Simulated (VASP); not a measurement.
Set up this calculation in VASP 6.6.1, as the native input.

```
Task                   : single point
Functional             : PBE
Potentials or basis    : VASP PAW PBE potentials, release 64 (As, Sb, B)
Cutoff                 : 500 eV
k mesh                 : 8 × 8 × 8
Occupations            : gaussian, width 0.01 eV
Spin                   : no spin polarisation
Dipole correction      : no
Further INCAR settings : ALGO = Normal; EDIFF = 1e-06; NBANDS = 16
```

The structure of B2SbAs lies in POSCAR:

```
B2SbAs
1.0
    1.7774494838      1.0262109380      5.8120721616
   -1.7774494838      1.0262109380      5.8120721616
    0.0000000000     -2.0524218759      5.8120721616
As Sb B
1 1 2
Direct
    0.0013274929      0.0013274929      0.0013274929
    0.4992616358      0.4992616358      0.4992616358
    0.6299940889      0.6299940889      0.6299940889
    0.1194167824      0.1194167824      0.1194167824
```

These files were run (other wordings do the same):

INCAR

```
ALGO = Normal
EDIFF = 1E-6
ENCUT = 500
GGA = PE
GGA_COMPAT = F
ISIF = 2
ISMEAR = 0
LASPH = T
LCHARG = T
LELF = T
LREAL = F
LVHAR = T
LWAVE = F
NBANDS = 16
NELM = 120
PREC = Accurate
SIGMA = 0.01
```

KPOINTS

```
k-points
0
Gamma
  8 8 8
```

Potentials or basis: VASP PAW PBE potentials, release 64 (As, Sb, B).

Run with:

```sh
$ cat potpaw_PBE.64/As/POTCAR potpaw_PBE.64/Sb/POTCAR potpaw_PBE.64/B/POTCAR > POTCAR
$ mpirun -np 1 vasp_std > vasp.out
```

It gave:

```yaml
Pressure: 2.3 GPa
Largest_force: 0.075 eV/Å
Band_gap_on_the_k_mesh: 0.72 eV (least direct gap 1.39 eV)
```

Caveat: semilocal functionals underestimate gaps, and a narrow one can read as zero; spin-orbit coupling is left out, which moves the levels of the heavy elements.

It took 3.5 min on 1 thread of Intel Xeon 8481C, with other jobs on the host, peak memory 0.34 GiB.
